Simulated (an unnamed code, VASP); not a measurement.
**YCdC4N4: VASP beside the unnamed code**

Contents of INCAR:

```
PREC = Accurate
ENCUT = 600
EDIFF = 1E-6
ISMEAR = 0
SIGMA = 0.1
LREAL = F
LASPH = T
NELM = 100
ALGO = Normal
ISIF = 3
LWAVE = F
LCHARG = F
GGA = PE
IBRION = 2
NSW = 90
EDIFFG = -0.04
```

KPOINTS

```
regular mesh
0
Gamma
  4 4 4
```

POSCAR

```
YCdC4N4
1.0
    6.2134436000      0.0000000000      0.0000000000
    0.0000000000      6.2134436000      0.0000000000
    0.0000000000      0.0000000000      6.2134436000
Y Cd C N
1 1 4 4
Direct
    0.5000000000      0.5000000000      0.5000000000
    0.0000000000      0.0000000000      0.0000000000
    0.1859319800      0.1859319800      0.1859319800
    0.1859319800      0.8140680200      0.8140680200
    0.8140680200      0.1859319800      0.8140680200
    0.8140680200      0.8140680200      0.1859319800
    0.2946478300      0.2946478300      0.2946478300
    0.2946478300      0.7053521700      0.7053521700
    0.7053521700      0.2946478300      0.7053521700
    0.7053521700      0.7053521700      0.2946478300
```

Input for the unnamed code:

```yaml
crystal:
  lattice:
    - [6.2134436, 0.0, 0.0]
    - [0.0, 6.2134436, 0.0]
    - [0.0, 0.0, 6.2134436]
  atoms:
    - { symbol: "Y", position: [0.5, 0.5, 0.5] }
    - { symbol: Cd, position: [0.0, 0.0, 0.0] }
    - { symbol: C, position: [0.18593198, 0.18593198, 0.18593198] }
    - { symbol: C, position: [0.18593198, 0.81406802, 0.81406802] }
    - { symbol: C, position: [0.81406802, 0.18593198, 0.81406802] }
    - { symbol: C, position: [0.81406802, 0.81406802, 0.18593198] }
    - { symbol: "N", position: [0.29464783, 0.29464783, 0.29464783] }
    - { symbol: "N", position: [0.29464783, 0.70535217, 0.70535217] }
    - { symbol: "N", position: [0.70535217, 0.29464783, 0.70535217] }
    - { symbol: "N", position: [0.70535217, 0.70535217, 0.29464783] }
basis:
  ecutwfc: 420
kpoints:
  mp_grid: { grid: [4, 4, 4] }
hamiltonian:
  xc: pbe
scf:
  occupations: { method: gaussian, width: 0.1 }
  lower_state_search: "off"
output:
  forces: true
  stress: true
  eigenvalues: true
relax:
  adjacent_minimum: "off"
  f_tol: 0.04
  max_steps: 70
  cell: { stress_tol: 0.4 }
```

Alike in both runs: task relaxation of cell and atoms; functional PBE; k mesh 4 × 4 × 4; occupations gaussian, width 0.1 eV; no spin polarisation.

```csv
,VASP,unnamed code
version,VASP 6.6.1,unnamed code
potentials or method,"VASP PAW PBE potentials, release 64 (Y_sv, Cd, C, N)","scalar-relativistic, plane waves, PAW"
plane-wave cutoff (eV),600,420
valence electrons in the cell,59,67
```

|  | VASP | unnamed code | unnamed code less VASP |
| --- | --- | --- | --- |
| gap on the k mesh at the Fermi level, each at its own relaxed structure (eV) | none | none | - |
| relaxed volume (Å³/atom) | 28.07 | 28.07 | +0.004 |
| relaxed length of the cell vector where the two differ most in proportion (Å) | 6.547 | 6.548 | +0.0003 |

A gap of «none» marks a metal or a gap that the smearing closes. VASP's potentials hold 59 valence electrons a cell and the unnamed code's 67, so a difference there can come from the potentials and not from the codes.

Noted on VASP's run: the standard files for N, O and F lose accuracy on very short bonds; the volume moved by over 15 %.

Time and hardware:

|  | VASP | unnamed code |
| --- | --- | --- |
| wall time | not given | 37 s |
| run on | 1 core | 1 thread |
| processor | AMD EPYC 9R45 (Zen 5) | Intel Xeon 6975P-C (Granite Rapids) |
| launch command | `mpirun -np 1 vasp_std > vasp.out` | `dft run input.yaml --threads 1 --pin off --max-ram 2560MiB --backend cpu --events-out ev --progress --plain --runs-dir out` |

Each run was timed once on a shared host, so it is rough. The unnamed code's time covers its whole relaxation, of 7 steps. The unnamed code was a development build.
